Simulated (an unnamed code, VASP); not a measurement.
## One calculation of WSe2, two programs

```
CELL_PARAMETERS angstrom
1.65107 0.95325 6.57965
-1.65107 0.95325 6.57965
0.00000 -1.90650 6.57965
ATOMIC_POSITIONS crystal
W 0.99998 0.99998 0.99998
Se 0.41765 0.41765 0.41765
Se 0.24903 0.24903 0.24903
```

Alike in both runs: task single point; functional HSE06; k mesh 4 × 4 × 4; no spin polarisation.

|  | VASP | unnamed code |
| --- | --- | --- |
| version | VASP 6.6.1 | unnamed code |
| potentials or method | VASP PAW PBE potentials, release 64 (W_sv, Se) | plane waves, PAW |
| plane-wave cutoff (eV) | 450 | 420 |
| occupations | gaussian, width 0.01 eV | fixed |
| valence electrons in the cell | 26 | 46 |

```tsv
	VASP	unnamed code	unnamed code less VASP
gap on the k mesh at the Fermi level (eV)	1.90	1.90	-0.002
pressure (GPa)	-1.5	-1.2	+0.30
traceless stress, the component that is largest in VASP (GPa)	0.53	0.55	+0.020
rms of the force components (eV/Å)	0.161	0.147	-0.0145
```

Atom by atom the forces differ by 0.014 eV/Å (rms over components). VASP's potentials hold 26 valence electrons a cell and the unnamed code's 46, so a difference there can come from the potentials and not from the codes. The unnamed code's warnings: stress exchange threshold loose, stress scf threshold loose.

The k mesh is coarse, so the values compare programs but aren't converged. Spin-orbit coupling is off throughout.

Run times:

|  | VASP | unnamed code |
| --- | --- | --- |
| wall time | not given | 52 s |
| run on | 8 cores (one MPI rank each) | 4 threads |
| processor | Intel Xeon Platinum 8259CL (Skylake/Cascade Lake) | not recorded |
| launch command | `mpirun -np 8 vasp_std > vasp.out` | `dft run input.yaml --threads 4 --pin off --max-ram 3686MiB --backend cpu --events-out ev --progress --plain --runs-dir out` |

Each time is that of a single run on a shared host, so it is rough. A run may also have computed things that aren't shown. The unnamed code was a development build. These times show the scale of the cost.
